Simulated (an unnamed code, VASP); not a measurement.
MnSn3: VASP beside the unnamed code

```xyz
4
Lattice="0.0000 3.4886 3.4886 3.4886 0.0000 3.4886 3.4886 3.4886 0.0000" Properties=species:S:1:pos:R:3 pbc="T T T"
Sn    1.7443    1.7443    1.7443
Sn    5.2329    5.2329    5.2329
Sn    3.4886    3.4886    3.4886
Mn    0.0000    0.0000    0.0000
```

Alike in both runs: task single point; functional PBE; k mesh 10 × 10 × 10; occupations gaussian, width 0.1 eV; no spin polarisation.

|  | VASP | unnamed code |
| --- | --- | --- |
| version | VASP 6.6.1 | unnamed code |
| potentials or method | VASP PAW PBE potentials, release 64 (Sn_d, Mn_pv) | scalar-relativistic, plane waves, PAW |
| plane-wave cutoff (eV) | 520 | 420 |
| valence electrons in the cell | 55 | 57 |

|  | VASP | unnamed code | unnamed code less VASP |
| --- | --- | --- | --- |
| gap on the k mesh at the Fermi level (eV) | none | none | - |
| pressure (GPa) | 2.1 | 2.1 | +0.03 |

A gap of «none» marks a metal or a gap that the smearing closes. VASP's potentials hold 55 valence electrons a cell and the unnamed code's 57, so a difference there can come from the potentials and not from the codes.

Time and hardware:

|  | VASP | unnamed code |
| --- | --- | --- |
| wall time | not given | 14 s |
| run on | 1 core | 1 thread |
| processor | AMD EPYC 9R14 (Zen 4) | Intel Xeon at 2.5 GHz (Skylake/Cascade Lake) |
| launch command | `mpirun -np 1 vasp_std > vasp.out` | `dft run input.yaml --threads 1 --pin off --max-ram 2560MiB --backend cpu --events-out ev --progress --plain --runs-dir out` |

Each run was timed once on a host shared with other jobs, which can slow it. A run may also have computed things that aren't shown. The unnamed code was a development build. These times show the scale of the cost.
